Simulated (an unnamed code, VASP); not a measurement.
MgO in VASP and in the unnamed code

Contents of INCAR:

```
ALGO = Normal
EDIFF = 1E-6
EDIFFG = -0.002
ENCUT = 520
IBRION = 2
ISIF = 2
ISMEAR = 0
LASPH = T
LCHARG = F
LREAL = F
LWAVE = F
NELM = 60
NSW = 60
PREC = Accurate
SIGMA = 0.02
```

File KPOINTS:

```
k-points
0
Gamma
  10 10 10
```

File POSCAR:

```
MgO
1.0
    0.0000000000      2.1037650585      2.1037650585
    2.1037650585      0.0000000000      2.1037650585
    2.1037650585      2.1037650585      0.0000000000
Mg O
1 1
Direct
    0.0000000000      0.0000000000      0.0000000000
    0.5000000000      0.5000000000      0.5000000000
```

Input for the unnamed code:

```yaml
crystal:
  lattice:
    - [0.0, 2.1037650585, 2.1037650585]
    - [2.1037650585, 0.0, 2.1037650585]
    - [2.1037650585, 2.1037650585, 0.0]
  atoms:
    - { symbol: Mg, position: [0.0, 0.0, 0.0] }
    - { symbol: O, position: [0.5, 0.5, 0.5] }
basis:
  ecutwfc: 420
kpoints:
  mp_grid: { grid: [10, 10, 10] }
hamiltonian:
  xc: lda
  pseudopotentials: { kind: paw, paw: { folder: soft_1 } }
scf:
  occupations: { method: gaussian, width: 0.02 }
output:
  forces: true
  stress: true
  eigenvalues: true
relax:
  adjacent_minimum: "off"
  f_tol: 0.002
  max_steps: 40
```

Change from the starting cell: strained cell.

Alike in both runs: task relaxation of the atoms; functional LDA; k mesh 10 × 10 × 10; occupations gaussian, width 0.02 eV; no spin polarisation.

```csv
,VASP,unnamed code
version,VASP 6.6.1,unnamed code
potentials or method,"VASP PAW LDA potentials, release 64 (Mg, O), cutoff 520 eV","scalar-relativistic, plane waves, PAW"
valence electrons in the cell,8,16
```

|  | VASP | unnamed code | unnamed code less VASP |
| --- | --- | --- | --- |
| gap on the k mesh at the Fermi level, each at its own relaxed structure (eV) | 4.69 | 4.69 | +0.005 |

LDA's correlation is that of Perdew and Zunger in VASP and of Perdew and Wang (1992) in the unnamed code. VASP's potentials hold 8 valence electrons a cell and the unnamed code's 16, so a difference there can come from the potentials and not from the codes. The unnamed code's warnings: stress scf threshold loose.

Noted on VASP's run: the relaxation stopped at its first step, so nothing moved.

Time and hardware:

|  | VASP | unnamed code |
| --- | --- | --- |
| wall time | not given | 0.7 s |
| run on | 1 core | 2 threads |
| processor | Intel Xeon 6975P-C | Intel Xeon Platinum 8259CL (Skylake/Cascade Lake) |
| launch command | `mpirun -np 1 vasp_std > vasp.out` | `dft run input.yaml --threads 2 --pin off --max-ram 6144MiB --backend cpu --events-out ev --progress --plain --runs-dir out` |

Each time is that of a single run on a host shared with other jobs, which can slow it. The unnamed code's time covers its whole relaxation. The unnamed code was a development build.
